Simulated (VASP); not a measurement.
ZrVB4: single point with PBE

Crystal: ZrVB4.

```
CELL_PARAMETERS angstrom
3.08467 0.00000 0.00000
-1.54234 2.67140 0.00000
0.00000 0.00000 6.57850
ATOMIC_POSITIONS crystal
Zr 0.00000 0.00000 0.50000
V 0.00000 0.00000 0.00000
B 0.33333 0.66667 0.77242
B 0.33333 0.66667 0.22758
B 0.66667 0.33333 0.77242
B 0.66667 0.33333 0.22758
```

```
Program                : VASP 6.6.1
Task                   : single point
Functional             : PBE
Potentials or basis    : VASP PAW PBE potentials, release 64 (Zr_sv, V_sv, B)
Cutoff                 : 520 eV
k mesh                 : 12 × 12 × 6
Occupations            : gaussian, width 0.1 eV
Spin                   : no spin polarisation
Dipole correction      : no
Further INCAR settings : ALGO = Fast; EDIFF = 1e-07; NBANDS = 28
```

```json
{"Pressure": "0.2 GPa", "Band gap on the k mesh": "zero (an odd number of electrons rules out a gap without spin polarisation)"}
```

Forces on the atoms (eV/Å):
```
Zr   0.000  0.000  0.000
V    0.000  0.000  0.000
B    0.000  0.000 -0.002
B    0.000  0.000  0.002
B    0.000  0.000 -0.002
B    0.000  0.000  0.002
```

Levels at points of the mesh, in eV from the Fermi level:
```
           k point  band 14  band 15  band 16  band 17  band 18  band 19  band 20  band 21  band 22  band 23
(0.00, 0.00, 0.00)    -3.01    -2.49    -1.23    -1.23    -1.20    -1.20    -0.15    -0.15     0.96     2.28
(0.50, 0.00, 0.00)    -4.66    -3.97    -3.78    -3.20    -3.18     0.74     0.81     1.22     2.44     3.47
(0.00, 0.00, 0.50)    -3.17    -2.24    -2.24    -0.97    -0.97    -0.49    -0.16     1.26     1.26     1.49
(0.50, 0.00, 0.50)    -4.57    -4.45    -3.49    -3.48    -2.72     0.43     0.81     1.78     2.08     2.51
```

Run time: 8.2 min on 1 thread of Oxide Virtual Turin-like Processor, with other jobs on the host, peak memory 0.22 GiB.

Caveat: an odd number of electrons without spin polarisation forces a metal; a magnetic or distorted state may lie lower.
